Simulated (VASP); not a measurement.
# CuO (Pm-3m) in VASP: notebook

The runs below take CuO through single point, with PBEsol+U.

Everything below comes from runs of VASP 6.6.1. Logs are shortened: lines on timing, memory, paths and dates and some standing lists are left out, and cuts for length are marked.

**1. The cell of the first run**

The structure is cubic, space group Pm-3m (No. 221). Conventional cell: a = 2.553 Å, b = 2.553 Å, c = 2.553 Å, α = 90.00°, β = 90.00°, γ = 90.00°. Cu (site symmetry m-3m) has 8 O at 2.21 Å and 6 Cu at 2.55 Å within 2.9 Å. Within 2.9 Å of O (site symmetry m-3m) lie 8 Cu at 2.21 Å and 6 O at 2.55 Å.

**2. Single point, PBEsol+U, collinear spin, zero start**

INCAR

```
SYSTEM = CuO
ALGO = Normal
EDIFF = 1E-6
ENCUT = 600
GGA = PS
GGA_COMPAT = .FALSE.
ISIF = 2
ISMEAR = 0
ISPIN = 2
LASPH = .TRUE.
LCHARG = .TRUE.
LDAU = .TRUE.
LDAUJ = 0 0
LDAUL = 2 -1
LDAUPRINT = 1
LDAUTYPE = 2
LDAUU = 4 0
LELF = .TRUE.
LMAXMIX = 4
LORBIT = 11
LREAL = .FALSE.
LVHAR = .TRUE.
LWAVE = .FALSE.
MAGMOM = 0 0
NBANDS = 20
NELM = 200
NUPDOWN = 0.0
PREC = Accurate
SIGMA = 0.05
```

KPOINTS

```
k-points
0
G
  7 7 7
  0 0 0
```

POSCAR

```
CuO
1.0
    2.5525506100      0.0000000000      0.0000000000
    0.0000000000      2.5525506100      0.0000000000
    0.0000000000      0.0000000000      2.5525506100
Cu O
1 1
Direct
    0.0000000000      0.0000000000      0.0000000000
    0.5000000000      0.5000000000      0.5000000000
```

Potentials or basis: VASP PAW PBE potentials, release 64 (Cu, O).

On the command line:

```sh
> cat potpaw_PBE.64/Cu/POTCAR potpaw_PBE.64/O/POTCAR > POTCAR
> mpirun -np 1 vasp_std > vasp.out
```

OUTCAR:

```text
SYSTEM = CuO
   EDIFF = 1E-6
   ENCUT = 600
   GGA = PS
   ISIF = 2
   ISMEAR = 0
   ISPIN = 2
   LASPH = .TRUE.
   LORBIT = 11
   LREAL = .FALSE.
   NELM = 200
   NUPDOWN = 0.0
   PREC = Accurate

 ion  position               nearest neighbor table
   1  0.000  0.000  0.000-   2 2.21   2 2.21   2 2.21   2 2.21   2 2.21   2 2.21   2 2.21   2 2.21

   2  0.500  0.500  0.500-   1 2.21   1 2.21   1 2.21   1 2.21   1 2.21   1 2.21   1 2.21   1 2.21

  LATTYP: Found a simple cubic cell.
 ALAT       =     2.5525506100

  Lattice vectors:

 A1 = (   2.5525506100,   0.0000000000,   0.0000000000)
 A2 = (   0.0000000000,   2.5525506100,   0.0000000000)
 A3 = (   0.0000000000,   0.0000000000,   2.5525506100)

Analysis of symmetry for initial positions (statically):
=====================================================================
 Subroutine PRICEL returns:
 Original cell was already a primitive cell.

 Routine SETGRP: Setting up the symmetry group for a
 simple cubic supercell.

 Subroutine GETGRP returns: Found 48 space group operations
 (whereof 48 operations were pure point group operations)
 out of a pool of 48 trial point group operations.

The static configuration has the point symmetry O_h .

Analysis of symmetry for dynamics (positions and initial velocities):
=====================================================================
 Subroutine PRICEL returns:
 Original cell was already a primitive cell.

 Routine SETGRP: Setting up the symmetry group for a
 simple cubic supercell.

 Subroutine GETGRP returns: Found 48 space group operations
 (whereof 48 operations were pure point group operations)
 out of a pool of 48 trial point group operations.

The dynamic configuration has the point symmetry O_h .

Analysis of structural, dynamic, and magnetic symmetry:
=====================================================================
 Subroutine PRICEL returns:
 Original cell was already a primitive cell.

 Routine SETGRP: Setting up the symmetry group for a
 simple cubic supercell.

 Subroutine GETGRP returns: Found 48 space group operations
 (whereof 48 operations were pure point group operations)
 out of a pool of 48 trial point group operations.

[... 166 lines left out ...]
  o =  0.9153  v =  0.0000  0.0000  0.0000  0.0000  0.0000  0.0000 -0.5975  0.0000  0.8019  0.0000      0.0000  0.0000  0.0000  0.0000  0.0000  0.0000  0.0000  0.0000  0.0000  0.0000
  o =  0.9588  v =  0.0000  0.0000  0.0864  0.0000  0.9963  0.0000  0.0000  0.0000  0.0000  0.0000      0.0000  0.0000  0.0000  0.0000  0.0000  0.0000  0.0000  0.0000  0.0000  0.0000
  o =  0.9588  v =  0.0000 -0.0000  0.9963  0.0000 -0.0864  0.0000  0.0000  0.0000  0.0000  0.0000      0.0000  0.0000  0.0000  0.0000  0.0000  0.0000  0.0000  0.0000  0.0000  0.0000
  o =  0.9588  v =  0.0000  0.0000  0.0000  0.0000  0.0000  0.0000  0.0000  0.9997 -0.0000  0.0253      0.0000  0.0000  0.0000  0.0000  0.0000  0.0000  0.0000  0.0000  0.0000  0.0000
  o =  0.9588  v =  0.0000  0.0000  0.0000  0.0000  0.0000  0.0000 -0.0000 -0.0253 -0.0000  0.9997      0.0000  0.0000  0.0000  0.0000  0.0000  0.0000  0.0000  0.0000  0.0000  0.0000

 number of electron      16.9999977 magnetization       0.0000000

 Free energy of the ion-electron system (eV)
  ---------------------------------------------------
  ext. energy  EPLUGINS =         0.00000000
  ---------------------------------------------------
  free energy    TOTEN  =        -8.19889709 eV

  energy without entropy =       -8.19821543  energy(sigma->0) =       -8.19855626

 E-fermi :   6.9638     XC(G=0): -13.5644

 val. band max:        6.8909272361   @ k =   0.2857   0.2857   0.0000
 cond. band min:       7.0423288330   @ k =   0.4286   0.2857   0.1429
 fundamental gap:      0.1514015969
 Fermi energy:         6.9638520432

 spin component 1

 k-point     1 :       0.0000    0.0000    0.0000
  band No.  band energies     occupation
      1     -12.7567      1.00000
      2       2.6673      1.00000
      3       2.6673      1.00000
      4       4.7673      1.00000
      5       4.7673      1.00000
      6       4.7673      1.00000
[... 436 lines left out ...]
      6       4.9794      1.00000
[... 12 lines left out ...]
     19      50.5499      0.00000
     20      52.5300      0.00000
 Fermi energy:         6.9638438112

 spin component 2

 k-point     1 :       0.0000    0.0000    0.0000
  band No.  band energies     occupation
      1     -12.7567      1.00000
      2       2.6674      1.00000
      3       2.6674      1.00000
      4       4.7673      1.00000
      5       4.7673      1.00000
      6       4.7673      1.00000
[... 449 lines left out ...]
     19      50.5499      0.00000
     20      52.5300      0.00000

------------------------ aborting loop because EDIFF is reached ----------------------------------------

  FORCE on cell =-STRESS in cart. coord.  units (eV):
  Direction    XX          YY          ZZ          XY          YZ          ZX
  --------------------------------------------------------------------------------------
  -------------------------------------------------------------------------------------
  Total        0.4740770      0.4740770      0.4740770      0.0000000      0.0000000     -0.0000000
  in kB       45.6705690     45.6705690     45.6705690      0.0000000      0.0000000     -0.0000000
  external PRESSURE =      45.6705690 kB  Pullay stress =       0.0000000 kB

 VOLUME and BASIS-vectors are now :
 -----------------------------------------------------------------------------
  energy-cutoff  :      600.00
  volume of cell :       16.63
      direct lattice vectors                 reciprocal lattice vectors
     2.552550610  0.000000000  0.000000000     0.391765004  0.000000000  0.000000000
     0.000000000  2.552550610  0.000000000     0.000000000  0.391765004  0.000000000
     0.000000000  0.000000000  2.552550610     0.000000000  0.000000000  0.391765004

 POSITION                                       TOTAL-FORCE (eV/Angst)
 -----------------------------------------------------------------------------------
      0.00000      0.00000      0.00000         0.000000      0.000000      0.000000
      1.27628      1.27628      1.27628         0.000000      0.000000      0.000000
 -----------------------------------------------------------------------------------
    total drift:                                0.000000      0.000000      0.000000

  FREE ENERGIE OF THE ION-ELECTRON SYSTEM (eV)
  ---------------------------------------------------
  free  energy   TOTEN  =        -8.1988970913 eV

  energy  without entropy=       -8.1982154296  energy(sigma->0) =       -8.19855626

 total charge

# of ion       s       p       d       tot
------------------------------------------
    1        0.301   0.341   9.305   9.946
    2        1.591   3.278   0.000   4.869
--------------------------------------------------
tot          1.892   3.619   9.305  14.815

 magnetization (x)

# of ion       s       p       d       tot
------------------------------------------
    1        0.000   0.000   0.000   0.000
    2        0.000  -0.000   0.000  -0.000
--------------------------------------------------
tot          0.000  -0.000   0.000  -0.000
```

OSZICAR:

```text
N       E                     dE             d eps       ncg     rms          rms(c)
DAV:   1     0.108405771617E+03    0.10841E+03   -0.82948E+03  1848   0.153E+03
DAV:   2    -0.212412707373E+01   -0.11053E+03   -0.96214E+02  1664   0.293E+02
DAV:   3    -0.100103650716E+02   -0.78862E+01   -0.72524E+01  1768   0.705E+01
DAV:   4    -0.100943455304E+02   -0.83980E-01   -0.83822E-01  1812   0.721E+00
DAV:   5    -0.100948964715E+02   -0.55094E-03   -0.55093E-03  1816   0.590E-01    0.950E+00
DAV:   6    -0.991147607753E+01    0.18342E+00   -0.74589E+00  2236   0.863E+01    0.934E+00
DAV:   7    -0.822302816843E+01    0.16884E+01   -0.18411E+00  2084   0.599E+01    0.122E+00
DAV:   8    -0.820911395939E+01    0.13914E-01   -0.11873E-01  2080   0.417E+00    0.624E-01
DAV:   9    -0.819889770236E+01    0.10216E-01   -0.59065E-03  2468   0.258E+00    0.100E-01
DAV:  10    -0.819887500411E+01    0.22698E-04   -0.12621E-03  2408   0.674E-01    0.244E-02
DAV:  11    -0.819890159800E+01   -0.26594E-04   -0.60237E-05  2312   0.120E-01    0.151E-02
DAV:  12    -0.819889766591E+01    0.39321E-05   -0.45480E-06  2380   0.411E-02    0.464E-03
DAV:  13    -0.819889709128E+01    0.57464E-06   -0.49048E-07  1148   0.893E-03
   1 F= -.81988971E+01 E0= -.81985563E+01  d E =-.681662E-03  mag=     0.0000
```

It took 19 s on 1 thread of Intel Xeon 8481C, shared host; peak memory 0.14 GiB.

What came out:

- Free energy: -8.1989 eV
- Pressure: 4.6 GPa
- Net moment: 0.00 μB per cell
- Valence electrons inside the program's atomic spheres: Cu 9.95; O 4.87

Eigenvalues of the final occupation matrices:
| site | spin | trace | eigenvalues |
| --- | --- | --- | --- |
| site 1 d | 1 | 4.66 | 0.92 0.92 0.92 0.96 0.96 |
| site 1 d | 2 | 4.66 | 0.92 0.92 0.92 0.96 0.96 |

Caveat: the cell stands under pressure; the PAW data sets were made with another functional, which shifts forces and pressure a little; the total moment is fixed, so each spin has its own Fermi level.

**3. Single point, PBEsol+U, collinear spin, ferromagnetic start**

INCAR

```
PREC = Accurate ; ENCUT = 600
EDIFF = 1E-6 ; ISMEAR = 0
SIGMA = 0.05 ; LREAL = F
LASPH = T ; NELM = 200
ALGO = Normal ; ISIF = 2
LWAVE = F ; LCHARG = F
ISPIN = 2 ; MAGMOM = 0.44 0.69
LORBIT = 11 ; LMAXMIX = 4
LDAU = T ; LDAUTYPE = 2
LDAUL = 2 -1 ; LDAUU = 4 0
LDAUJ = 0 0 ; LDAUPRINT = 1
GGA = PS ; NBANDS = 20
GGA_COMPAT = F
```

KPOINTS

```
regular mesh
0
Gamma
  7 7 7
```

POSCAR is that of step 2.

Potentials or basis: VASP PAW PBE potentials, release 64 (Cu, O).

On the command line:

```sh
> cat potpaw_PBE.64/Cu/POTCAR potpaw_PBE.64/O/POTCAR > POTCAR
> mpirun -np 1 vasp_std > vasp.out
```

Run time: 16 s. Hardware: 1 thread of Intel Xeon 8481C, shared host; peak memory 0.14 GiB.

The run converged. Its results:

| Item | Value |
| --- | --- |
| Free energy | -8.2960 eV |
| Pressure | 7.7 GPa |
| Band gap on the k mesh | zero (filled and empty bands overlap) |
| Net moment | 1.00 μB per cell |
| Site moments | Cu +0.41; O +0.55 μB |
| Valence electrons inside the program's atomic spheres | Cu 9.95; O 4.87 |

Levels at points of the mesh, in eV from the Fermi level:
Spin up:
| k point | band 5 | band 6 | band 7 | band 8 | band 9 | band 10 | band 11 | band 12 | band 13 | band 14 |
| --- | --- | --- | --- | --- | --- | --- | --- | --- | --- | --- |
| (0.00, 0.00, 0.00) | -2.78 | -2.78 | -2.37 | -2.37 | -2.37 | 1.59 | 15.83 | 15.83 | 21.29 | 21.29 |
Spin down:
| k point | band 5 | band 6 | band 7 | band 8 | band 9 | band 10 | band 11 | band 12 |
| --- | --- | --- | --- | --- | --- | --- | --- | --- |
| (0.00, 0.00, 0.00) | -1.61 | -1.61 | -1.37 | -1.37 | -1.37 | 1.92 | 15.91 | 15.91 |

Eigenvalues of the final occupation matrices:
| site | spin | trace | eigenvalues |
| --- | --- | --- | --- |
| site 1 d | 1 | 4.89 | 0.96 0.96 0.99 0.99 0.99 |
| site 1 d | 2 | 4.45 | 0.85 0.85 0.85 0.95 0.95 |

Caveat: the cell stands under pressure; the PAW data sets were made with another functional, which shifts forces and pressure a little; a cell with one magnetic atom can't hold antiferromagnetic order, which such compounds often take.

**4. Single point, PBEsol+U, collinear spin**

Changes to INCAR since step 3:

```diff
@@ -6,3 +6,3 @@
 LWAVE = F ; LCHARG = F
-ISPIN = 2 ; MAGMOM = 0.44 0.69
+ISPIN = 2 ; MAGMOM = 1 0
 LORBIT = 11 ; LMAXMIX = 4
```

KPOINTS is that of step 3.

POSCAR is that of step 3.

Potentials or basis: VASP PAW PBE potentials, release 64 (Cu, O).

On the command line:

```sh
> cat potpaw_PBE.64/Cu/POTCAR potpaw_PBE.64/O/POTCAR > POTCAR
> mpirun -np 1 vasp_std > vasp.out
```

OUTCAR:

```text
PREC = Accurate
   ENCUT = 600
   EDIFF = 1E-6
   ISMEAR = 0
   LREAL = F
   LASPH = T
   NELM = 200
   ISIF = 2
   ISPIN = 2
   LORBIT = 11
   GGA = PS

 ion  position               nearest neighbor table
   1  0.000  0.000  0.000-   2 2.21   2 2.21   2 2.21   2 2.21   2 2.21   2 2.21   2 2.21   2 2.21

   2  0.500  0.500  0.500-   1 2.21   1 2.21   1 2.21   1 2.21   1 2.21   1 2.21   1 2.21   1 2.21

  LATTYP: Found a simple cubic cell.
 ALAT       =     2.5525506100

  Lattice vectors:

[... 1164 lines left out ...]
  external PRESSURE =      73.7215002 kB  Pullay stress =       0.0000000 kB

 VOLUME and BASIS-vectors are now :
 -----------------------------------------------------------------------------
  energy-cutoff  :      600.00
  volume of cell :       16.63
      direct lattice vectors                 reciprocal lattice vectors
     2.552550610  0.000000000  0.000000000     0.391765004  0.000000000  0.000000000
     0.000000000  2.552550610  0.000000000     0.000000000  0.391765004  0.000000000
     0.000000000  0.000000000  2.552550610     0.000000000  0.000000000  0.391765004

 POSITION                                       TOTAL-FORCE (eV/Angst)
 -----------------------------------------------------------------------------------
      0.00000      0.00000      0.00000         0.000000      0.000000      0.000000
      1.27628      1.27628      1.27628         0.000000      0.000000      0.000000
 -----------------------------------------------------------------------------------
    total drift:                                0.000000      0.000000      0.000000

  FREE ENERGIE OF THE ION-ELECTRON SYSTEM (eV)
  ---------------------------------------------------
  free  energy   TOTEN  =        -8.2959779916 eV

  energy  without entropy=       -8.2941253361  energy(sigma->0) =       -8.29505166

 total charge

# of ion       s       p       d       tot
------------------------------------------
    1        0.301   0.337   9.316   9.953
    2        1.590   3.277   0.000   4.867
--------------------------------------------------
tot          1.891   3.614   9.316  14.821

 magnetization (x)

# of ion       s       p       d       tot
------------------------------------------
    1       -0.017  -0.014   0.438   0.407
    2        0.005   0.543   0.000   0.548
--------------------------------------------------
tot         -0.012   0.530   0.438   0.955
```

Wall time 24 s (1 thread of Intel Xeon 8481C, shared host); peak memory 0.14 GiB.

What came out:

```
Free energy                                           : -8.2960 eV
Pressure                                              : 7.4 GPa
Band gap on the k mesh                                : zero (filled and empty bands overlap)
Net moment                                            : 1.00 μB per cell
Site moments                                          : Cu +0.41; O +0.55 μB
Valence electrons inside the program's atomic spheres : Cu 9.95; O 4.87
```

Levels at points of the mesh, in eV from the Fermi level:
Spin up:
```tsv
k point	band 5	band 6	band 7	band 8	band 9	band 10	band 11	band 12	band 13	band 14
(0.00, 0.00, 0.00)	-2.77	-2.77	-2.37	-2.37	-2.37	1.59	15.83	15.83	21.29	21.29
```
Spin down:
```tsv
k point	band 6	band 7	band 8	band 9	band 10	band 11
(0.00, 0.00, 0.00)	-1.61	-1.37	-1.37	-1.37	1.92	15.92
```

Eigenvalues of the final occupation matrices:
```
    site  spin  trace               eigenvalues
site 1 d     1   4.89  0.96 0.96 0.99 0.99 0.99
site 1 d     2   4.45  0.85 0.85 0.85 0.95 0.95
```

Caveat: the cell stands under pressure; the PAW data sets were made with another functional, which shifts forces and pressure a little; a cell with one magnetic atom can't hold antiferromagnetic order, which such compounds often take.

**5. The runs side by side**

| spin | fixed moment (μB) | gap on the mesh (eV) | pressure (GPa) | moment (μB) |
| --- | --- | --- | --- | --- |
| collinear, zero start | 0.0 | - | 4.6 | 0.00 |
| collinear, ferromagnetic start | - | none | 7.7 | 1.00 |
| collinear | - | none | 7.4 | 1.00 |

Alike in all rows: task single point; level PBEsol+U; potentials or basis VASP PAW PBE potentials, release 64 (Cu, O); Cu d U = 4.0 eV; cell as given; k mesh 7 × 7 × 7; cutoff (eV) 600; smearing gaussian 0.05 eV.

Caveats: the cell stands under pressure; the PAW data sets were made with another functional, which shifts forces and pressure a little; a cell with one magnetic atom can't hold antiferromagnetic order, which such compounds often take (at least some runs); the total moment is fixed, so each spin has its own Fermi level (at least some runs).

Total energies depend on the potentials used, so only differences within one code and one set of settings carry meaning.
